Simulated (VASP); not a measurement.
# CaB15N15 (a cell with a defect) in VASP: notebook

Aim: see how the results for CaB15N15 (a cell with a defect) move with the level of theory and the settings. Levels: PBE0, PBE. Tasks: single point.

All numbers are computed with VASP 6.6.1; they aren't measurements. Logs are shortened: lines on timing, memory, paths and dates and some standing lists are left out, and cuts for length are marked.

### 1 The cell of the first run

The cell holds a defect, 31 atoms: a = 6.277 Å, b = 6.277 Å, c = 6.277 Å, α = 109.47°, β = 109.47°, γ = 109.47°.

### 2 Single point, PBE0

Input file POSCAR:

```
CaB15N15
1.0
   -3.6241103844      3.6241103844     -3.6241103844
    3.6241103844      3.6241103844      3.6241103844
    3.6241103844     -3.6241103844     -3.6241103844
B Ca N
15 1 15
Direct
    0.0000000000      0.0000000000      0.0000000000
    0.0000000000      0.2500000000      0.7500000000
    0.0000000000      0.5000000000      0.5000000000
    0.0000000000      0.7500000000      0.2500000000
    0.2500000000      0.0000000000      0.7500000000
    0.2500000000      0.5000000000      0.2500000000
    0.2500000000      0.7500000000      0.0000000000
    0.5000000000      0.0000000000      0.5000000000
    0.5000000000      0.2500000000      0.2500000000
    0.5000000000      0.5000000000      0.0000000000
    0.5000000000      0.7500000000      0.7500000000
    0.7500000000      0.0000000000      0.2500000000
    0.7500000000      0.2500000000      0.0000000000
    0.7500000000      0.5000000000      0.7500000000
    0.7500000000      0.7500000000      0.5000000000
    0.2500000000      0.2500000000      0.5000000000
    0.0000000000      0.2500000000      0.0000000000
    0.0000000000      0.5000000000      0.7500000000
    0.0000000000      0.7500000000      0.5000000000
    0.2500000000      0.0000000000      0.0000000000
    0.2500000000      0.2500000000      0.7500000000
    0.2500000000      0.5000000000      0.5000000000
    0.2500000000      0.7500000000      0.2500000000
    0.5000000000      0.0000000000      0.7500000000
    0.5000000000      0.2500000000      0.5000000000
    0.5000000000      0.5000000000      0.2500000000
    0.5000000000      0.7500000000      0.0000000000
    0.7500000000      0.0000000000      0.5000000000
    0.7500000000      0.2500000000      0.2500000000
    0.7500000000      0.5000000000      0.0000000000
    0.7500000000      0.7500000000      0.7500000000
```

Input file INCAR.step1:

```
ALGO = Normal
EDIFF = 1E-5
ENCUT = 520
GGA = PE
GGA_COMPAT = False
ISIF = 2
ISMEAR = -1
LASPH = True
LCHARG = False
LREAL = Auto
LWAVE = True
NBANDS = 86
NELM = 120
PREC = Accurate
SIGMA = 0.01
```

Input file INCAR.step2:

```
AEXX = 0.25
ALGO = Normal
EDIFF = 1E-6
ENCUT = 520
GGA = PE
GGA_COMPAT = False
ISIF = 2
ISMEAR = -1
ISTART = 1
LASPH = True
LCHARG = False
LHFCALC = True
LREAL = Auto
LWAVE = False
NBANDS = 86
NELM = 120
PREC = Accurate
PRECFOCK = Fast
SIGMA = 0.01
```

Input file KPOINTS:

```
Automatic mesh
0
Gamma
  1 1 1
  0.25 0.25 0.25
```

Potentials or basis: VASP PAW PBE potentials, release 64 (B, Ca_sv, N).

Started as:

```
$ cat potpaw_PBE.64/B/POTCAR potpaw_PBE.64/Ca_sv/POTCAR potpaw_PBE.64/N/POTCAR > POTCAR
$ cp INCAR.step1 INCAR
$ mpirun -np 1 vasp_std > vasp.out
$ cp INCAR.step2 INCAR
$ mpirun -np 1 vasp_std > vasp.out
```

OUTCAR:

```text
AEXX = 0.25
   EDIFF = 1E-6
   ENCUT = 520
   GGA = PE
   ISIF = 2
   ISMEAR = -1
   ISTART = 1
   LASPH = True
   LHFCALC = True
   LREAL = Auto
   NELM = 120
   PREC = Accurate
   PRECFOCK = Fast

 ion  position               nearest neighbor table
   1  0.000  0.000  0.000-  17 1.57  20 1.57  31 1.57  16 2.56
   2  0.000  0.250  0.750-  17 1.57  18 1.57  21 1.57  28 1.57  16 2.56
   3  0.000  0.500  0.500-  18 1.57  19 1.57  22 1.57  29 1.57  16 2.56
   4  0.000  0.750  0.250-  19 1.57  23 1.57  30 1.57  16 2.56
   5  0.250  0.000  0.750-  19 1.57  20 1.57  21 1.57  24 1.57  16 2.56
   6  0.250  0.500  0.250-  17 1.57  22 1.57  23 1.57  26 1.57  16 2.56
   7  0.250  0.750  0.000-  18 1.57  20 1.57  23 1.57  27 1.57
   8  0.500  0.000  0.500-  23 1.57  24 1.57  25 1.57  28 1.57  16 2.56
   9  0.500  0.250  0.250-  20 1.57  25 1.57  26 1.57  29 1.57  16 2.56
  10  0.500  0.500  0.000-  21 1.57  26 1.57  27 1.57  30 1.57  16 2.56
  11  0.500  0.750  0.750-  22 1.57  24 1.57  27 1.57  31 1.57  16 2.56
  12  0.750  0.000  0.250-  27 1.57  28 1.57  29 1.57  16 2.56
  13  0.750  0.250  0.000-  17 1.57  24 1.57  29 1.57  30 1.57
  14  0.750  0.500  0.750-  18 1.57  25 1.57  30 1.57  31 1.57  16 2.56
  15  0.750  0.750  0.500-  19 1.57  26 1.57  28 1.57  31 1.57
  16  0.250  0.250  0.500-  21 1.57  22 1.57  25 1.57   6 2.56   8 2.56   9 2.56  10 2.56   2 2.56
                             3 2.56   5 2.56   1 2.56  11 2.56  14 2.56   4 2.56  12 2.56
  17  0.000  0.250  0.000-   1 1.57   2 1.57   6 1.57  13 1.57
  18  0.000  0.500  0.750-   2 1.57   3 1.57   7 1.57  14 1.57
  19  0.000  0.750  0.500-   3 1.57   4 1.57   5 1.57  15 1.57
  20  0.250  0.000  0.000-   1 1.57   5 1.57   7 1.57   9 1.57
  21  0.250  0.250  0.750-   2 1.57   5 1.57  10 1.57  16 1.57
  22  0.250  0.500  0.500-   3 1.57   6 1.57  11 1.57  16 1.57
  23  0.250  0.750  0.250-   4 1.57   6 1.57   7 1.57   8 1.57
  24  0.500  0.000  0.750-   5 1.57   8 1.57  11 1.57  13 1.57
  25  0.500  0.250  0.500-   8 1.57   9 1.57  14 1.57  16 1.57
  26  0.500  0.500  0.250-   6 1.57   9 1.57  10 1.57  15 1.57
  27  0.500  0.750  0.000-   7 1.57  10 1.57  11 1.57  12 1.57
  28  0.750  0.000  0.500-   2 1.57   8 1.57  12 1.57  15 1.57
  29  0.750  0.250  0.250-   3 1.57   9 1.57  12 1.57  13 1.57
  30  0.750  0.500  0.000-   4 1.57  10 1.57  13 1.57  14 1.57
  31  0.750  0.750  0.750-   1 1.57  11 1.57  14 1.57  15 1.57

  LATTYP: Found a body centered cubic cell.
 ALAT       =     7.2482207688

  Lattice vectors:

 A1 = (  -3.6241103844,   3.6241103844,  -3.6241103844)
 A2 = (   3.6241103844,   3.6241103844,   3.6241103844)
 A3 = (   3.6241103844,  -3.6241103844,  -3.6241103844)

Analysis of symmetry for initial positions (statically):
=====================================================================
 Subroutine PRICEL returns:
 Original cell was already a primitive cell.

 Routine SETGRP: Setting up the symmetry group for a
 body centered cubic supercell.

 Subroutine GETGRP returns: Found  6 space group operations
 (whereof  2 operations were pure point group operations)
 out of a pool of 48 trial point group operations.

The static configuration has the point symmetry C_1h.
 The point group associated with its full space group is C_3v.

Analysis of symmetry for dynamics (positions and initial velocities):
=====================================================================
 Subroutine PRICEL returns:
 Original cell was already a primitive cell.

 Routine SETGRP: Setting up the symmetry group for a
 body centered cubic supercell.

 Subroutine GETGRP returns: Found  6 space group operations
 (whereof  2 operations were pure point group operations)
 out of a pool of 48 trial point group operations.

The dynamic configuration has the point symmetry C_1h.
 The point group associated with its full space group is C_3v.

 Subroutine INISYM returns: Found  6 space group operations
 (whereof  2 operations are pure point group operations),
 and found     1 'primitive' translations

----------------------------------------------------------------------------------------

                                     Primitive cell

  volume of cell :     190.3988

  direct lattice vectors                    reciprocal lattice vectors
    -3.624110384  3.624110384 -3.624110384     0.000000000  0.137964893 -0.137964893
     3.624110384  3.624110384  3.624110384     0.137964893  0.137964893  0.000000000
     3.624110384 -3.624110384 -3.624110384     0.137964893  0.000000000 -0.137964893

  length of vectors
     6.277143318  6.277143318  6.277143318     0.195111822  0.195111822  0.195111822

  position of ions in fractional coordinates (direct lattice)
     0.000000000  0.000000000  0.000000000
     0.000000000  0.250000000  0.750000000
     0.000000000  0.500000000  0.500000000
     0.000000000  0.750000000  0.250000000
     0.250000000  0.000000000  0.750000000
     0.250000000  0.500000000  0.250000000
[... 61 lines left out ...]
   ENCUT  =  520.0 eV  38.22 Ry    6.18 a.u.  11.67 11.67 11.67*2*pi/ulx,y,z
   NELM   =    120;   NELMIN=  2; NELMDL=  0     # of ELM steps
   EDIFF  = 0.1E-05   stopping-criterion for ELM
   LREAL  =      T    real-space projection
   EDIFFG = 0.1E-04   stopping-criterion for IOM
   NSW    =      0    number of steps for IOM
   IBRION =     -1    ionic relax: 0-MD 1-quasi-New 2-CG
   NFREE  =      0    steps in history (QN), initial steepest desc. (CG)
   ISIF   =      2    stress and relaxation
   ISYM   =      3    0-nonsym 1-usesym 2-fastsym
   POTIM  = 0.5000    time-step for ionic-motion
   TEBEG  =    0.0;   TEEND  =   0.0 temperature during run
   PSTRESS=    0.0 pullay stress
   NELECT =     130.0000    total number of electrons
   NUPDOWN=      -1.0000    fix difference up-down
   EMIN   =  10.00;   EMAX   =-10.00  energy-range for DOS
   EFERMI =   0.00;   METHOD = LEGACY
   ISMEAR =    -1;   SIGMA  =   0.01  broadening in eV -4-tet -1-fermi 0-gaus
   EFERMI_NEDOS =   21; number of points for ismear=-14 and -15
   IALGO  =     38    algorithm
   IMIX   =      1    mixing-type and parameters
     AMIX     =   0.40;   BMIX     =  1.00
     AMIX_MAG =   1.60;   BMIX_MAG =  1.00
  volume/ion in A,a.u.               =       6.14        41.45
  Fermi-wavevector in a.u.,A,eV,Ry     =   1.441566  2.724165 28.274438  2.078113
  Thomas-Fermi vector in A             =   2.560184
   LORBIT       =      0    0 simple, 1 ext, 2 COOP (PROOUT), +10 PAW based schemes
   GGA     = PE    functional components
   LHFCALC =     T    Hartree Fock is set to
   PRECFOCK=fast      Normal, Fast or Accurate (Low or Medium for compatibility)
   ENCUT4O =  -1.0   cutoff for four orbital integrals eV
   NKREDX  =     1    reduce k-point grid by
   NKREDY  =     1    reduce k-point grid by
   NKREDZ  =     1    reduce k-point grid by
   AEXX    =    0.2500 exact exchange contribution
   HFSCREEN=    0.0000 screening length (either q_TF or 0.3 A-1)
   HFSCREENC=   0.0000 screening length for correlation (either q_TF or 0.3 A-1)
   ENCUTFOCK=  -1.0 apply spherical cutoff to Coloumb kernel
   IVDW    =     0    specifies the selected vdW correction
   LEPSILON=     F    determine dielectric tensor
   LRPA    =     F    only Hartree local field effects (RPA)
 non-spin polarized calculation
  energy-cutoff  :      520.00
  volume of cell :      190.40
 maximum number of plane-waves:      5072
 NGX is ok and might be reduce to    48

 number of electron     130.0000034 magnetization

 Free energy of the ion-electron system (eV)
  ---------------------------------------------------
  ext. energy  EPLUGINS =         0.00000000
  ---------------------------------------------------
  free energy    TOTEN  =      -298.70529023 eV

  energy without entropy =     -298.70529023  energy(sigma->0) =     -298.70529023

 E-fermi :   7.2243     XC(G=0): -10.0398

 val. band max:        6.9664681109   @ k =   0.2500   0.2500   0.2500
 cond. band min:      12.2375187230   @ k =   0.2500   0.2500   0.2500
 fundamental gap:      5.2710506121
 Fermi energy:         7.2243354252

 k-point     1 :       0.2500    0.2500    0.2500
  band No.  band energies     occupation
      1     -32.3632      2.00000
      2     -16.2953      2.00000
      3     -16.2953      2.00000
      4     -14.5854      2.00000
      5     -14.1393      2.00000
      6     -14.1393      2.00000
[... 69 lines left out ...]
     76      16.0419      0.00000
     77      16.5112      0.00000
 [bands above 77 left out]

------------------------ aborting loop because EDIFF is reached ----------------------------------------

  FORCE on cell =-STRESS in cart. coord.  units (eV):
  Direction    XX          YY          ZZ          XY          YZ          ZX
  --------------------------------------------------------------------------------------
  -------------------------------------------------------------------------------------
  Total       29.9127170     29.9127170     29.9127170     -9.9836037      9.9836037      9.9836037
  in kB      251.7110039    251.7110039    251.7110039    -84.0105196     84.0105196     84.0105196
  external PRESSURE =     251.7110039 kB  Pullay stress =       0.0000000 kB

 VOLUME and BASIS-vectors are now :
 -----------------------------------------------------------------------------
  energy-cutoff  :      520.00
  volume of cell :      190.40
      direct lattice vectors                 reciprocal lattice vectors
    -3.624110384  3.624110384 -3.624110384     0.000000000  0.137964893 -0.137964893
     3.624110384  3.624110384  3.624110384     0.137964893  0.137964893  0.000000000
     3.624110384 -3.624110384 -3.624110384     0.137964893  0.000000000 -0.137964893

 POSITION                                       TOTAL-FORCE (eV/Angst)
 -----------------------------------------------------------------------------------
      0.00000      0.00000      0.00000        -1.289055      0.043613      1.289055
      3.62411     -1.81206     -1.81206        -0.398873      0.454970     -0.585177
      3.62411      0.00000      0.00000        -0.398873      0.585177     -0.454970
      3.62411      1.81206      1.81206        -1.289055     -1.289055     -0.043613
      1.81206     -1.81206     -3.62411         0.585177      0.454970      0.398873
      1.81206      1.81206      0.00000         0.585177     -0.398873     -0.454970
[... 23 lines left out ...]
     -0.90603      4.53014     -0.90603         0.443575      0.443575     -0.105032
      2.71808      2.71808     -2.71808         0.443575      0.105032     -0.443575
 -----------------------------------------------------------------------------------
    total drift:                                0.001104      0.001101     -0.001088

  FREE ENERGIE OF THE ION-ELECTRON SYSTEM (eV)
  ---------------------------------------------------
  free  energy   TOTEN  =      -298.7052902329 eV

  energy  without entropy=     -298.7052902329  energy(sigma->0) =     -298.70529023
```

Run time: 5.9 min. Hardware: 1 thread of Intel Xeon 8481C, shared host; peak memory 0.37 GiB.

Results:

| Quantity | Value |
| --- | --- |
| Free energy | -298.7053 eV |
| Pressure | 25.2 GPa |
| Largest force | 25.873 eV/Å |
| Band gap on the k mesh | 5.27 eV |

Forces in eV/Å, atoms in the order of the input:
```
B    -1.289   0.044   1.289
B    -0.399   0.455  -0.585
B    -0.399   0.585  -0.455
B    -1.289  -1.289  -0.044
B     0.585   0.455   0.399
B     0.585  -0.399  -0.455
B     0.002   0.020  -0.020
B     0.455   0.585   0.399
B     0.455  -0.399  -0.585
B    -0.041  -0.820   0.041
B    -0.041  -0.041   0.820
B     0.044  -1.289   1.289
B     0.020   0.020  -0.002
B    -0.820  -0.041   0.041
B     0.020   0.002  -0.020
Ca  -14.938 -14.938  14.938
N     0.605  -0.960  -0.580
N     0.372   0.129  -0.129
N     0.605   0.580   0.960
N     0.580  -0.960  -0.605
N    14.383 -13.788 -14.383
N    14.383  14.383  13.788
N     0.580   0.605   0.960
N     0.129   0.129  -0.372
N   -13.788  14.383 -14.383
N     0.129   0.372  -0.129
N     0.105   0.444  -0.444
N    -0.960   0.580  -0.605
N    -0.960   0.605  -0.580
N     0.444   0.444  -0.105
N     0.444   0.105  -0.444
```

Stress tensor (GPa, compression positive):
```
25.17 -8.40  8.40
-8.40 25.17  8.40
 8.40  8.40 25.17
```

Caveat: the k points lie up to 1.23 Å⁻¹ apart; the PAW data sets were made with another functional, which shifts forces and pressure a little.

### 3 Single point, PBE

Input file INCAR:

```
SYSTEM = CaB15N15
PREC = Accurate
ENCUT = 520
EDIFF = 1E-6
ISMEAR = -1
SIGMA = 0.01
LREAL = Auto
LASPH = .True.
NELM = 120
ALGO = Normal
ISIF = 2
LWAVE = .False.
LCHARG = .True.
GGA = PE
LELF = .True.
LVHAR = .True.
NBANDS = 86
NELECT = 128.0
GGA_COMPAT = .False.
```

KPOINTS is that of step 2.

POSCAR is that of step 2.

Potentials or basis: VASP PAW PBE potentials, release 64 (B, Ca_sv, N).

Started as:

```
$ cat potpaw_PBE.64/B/POTCAR potpaw_PBE.64/Ca_sv/POTCAR potpaw_PBE.64/N/POTCAR > POTCAR
$ mpirun -np 1 vasp_std > vasp.out
```

Wall time 2.1 min (1 thread of Intel Xeon 8481C, shared host); peak memory 0.33 GiB.

It converged, with:

| Item | Value |
| --- | --- |
| Free energy | -256.3134 eV |
| Largest force | 21.747 eV/Å |

Forces on the atoms (eV/Å):
```
B    -1.758   0.838   1.758
B     0.137  -0.019   0.569
B     0.137  -0.569   0.019
B    -1.758  -1.758  -0.838
B    -0.569  -0.019  -0.137
B    -0.569   0.137   0.019
B    -0.012  -0.047   0.047
B    -0.019  -0.569  -0.137
B    -0.019   0.137   0.569
B     0.647   0.236  -0.647
B     0.647   0.647  -0.236
B     0.838  -1.758   1.758
B    -0.047  -0.047   0.012
B     0.236   0.647  -0.647
B    -0.047  -0.012   0.047
Ca  -12.555 -12.555  12.555
N     0.393  -0.882  -1.267
N    -0.141   0.054  -0.054
N     0.393   1.267   0.882
N     1.267  -0.882  -0.393
N    12.163 -11.482 -12.163
N    12.163  12.163  11.482
N     1.267   0.393   0.882
N     0.054   0.054   0.141
N   -11.482  12.163 -12.163
N     0.054  -0.141  -0.054
N    -0.503   0.425  -0.425
N    -0.882   1.267  -0.393
N    -0.882   0.393  -1.267
N     0.425   0.425   0.503
N     0.425  -0.503  -0.425
```

Levels at points of the mesh, in eV from the Fermi level:
```tsv
k point	band 61	band 62	band 63	band 64	band 65	band 66	band 67	band 68
(0.25, 0.25, 0.25)	-1.26	-0.73	-0.01	-0.01	0.00	3.90	3.90	6.35
```

Caveat: the k points lie up to 1.23 Å⁻¹ apart, too coarse for converged energies, forces and pressures; the cell carries a net charge on a neutralising background, which shifts energy and pressure; the cell is charged against a uniform background, so pressure and absolute levels hang on convention.

### 4 Single point, PBE

Input file INCAR:

```
SYSTEM = CaB15N15
ALGO = Normal
EDIFF = 1E-6
ENCUT = 520
GGA = PE
GGA_COMPAT = .False.
ISIF = 2
ISMEAR = -1
LASPH = .True.
LCHARG = .False.
LREAL = Auto
LWAVE = .False.
NBANDS = 86
NELECT = 128.0
NELM = 120
PREC = Accurate
SIGMA = 0.01
```

KPOINTS is that of step 3.

POSCAR: that of step 3 with these lines changed.

```diff
@@ -2,5 +2,5 @@
 1.0
-   -3.6241103844      3.6241103844     -3.6241103844
-    3.6241103844      3.6241103844      3.6241103844
-    3.6241103844     -3.6241103844     -3.6241103844
+   -3.6241103800      3.6241103800     -3.6241103800
+    3.6241103800      3.6241103800      3.6241103800
+    3.6241103800     -3.6241103800     -3.6241103800
 B Ca N
```

Started as:

```
$ cat potpaw_PBE.64/B/POTCAR potpaw_PBE.64/Ca_sv/POTCAR potpaw_PBE.64/N/POTCAR > POTCAR
$ mpirun -np 1 vasp_std > vasp.out
```

Run time: 65 s. Hardware: 1 thread of Intel Xeon 8481C, shared host; peak memory 0.33 GiB.

The run converged. Its results:

```yaml
Free_energy: -256.3134 eV
Largest_force: 21.747 eV/Å
```

Forces on the atoms (eV/Å):
```
B    -1.758   0.838   1.758
B     0.137  -0.019   0.569
B     0.137  -0.569   0.019
B    -1.758  -1.758  -0.838
B    -0.569  -0.019  -0.137
B    -0.569   0.137   0.019
B    -0.012  -0.047   0.047
B    -0.019  -0.569  -0.137
B    -0.019   0.137   0.569
B     0.647   0.236  -0.647
B     0.647   0.647  -0.236
B     0.838  -1.758   1.758
B    -0.047  -0.047   0.012
B     0.236   0.647  -0.647
B    -0.047  -0.012   0.047
Ca  -12.555 -12.555  12.555
N     0.393  -0.882  -1.267
N    -0.141   0.054  -0.054
N     0.393   1.267   0.882
N     1.267  -0.882  -0.393
N    12.163 -11.482 -12.163
N    12.163  12.163  11.482
N     1.267   0.393   0.882
N     0.054   0.054   0.141
N   -11.482  12.163 -12.163
N     0.054  -0.141  -0.054
N    -0.503   0.425  -0.425
N    -0.882   1.267  -0.393
N    -0.882   0.393  -1.267
N     0.425   0.425   0.503
N     0.425  -0.503  -0.425
```

Levels at points of the mesh, in eV from the Fermi level:
| k point | band 61 | band 62 | band 63 | band 64 | band 65 | band 66 | band 67 | band 68 |
| --- | --- | --- | --- | --- | --- | --- | --- | --- |
| (0.25, 0.25, 0.25) | -1.26 | -0.73 | -0.01 | -0.01 | 0.00 | 3.90 | 3.90 | 6.35 |

Caveat: the k points lie up to 1.23 Å⁻¹ apart, too coarse for converged energies, forces and pressures; the cell carries a net charge on a neutralising background, which shifts energy and pressure; the cell is charged against a uniform background, so pressure and absolute levels hang on convention.
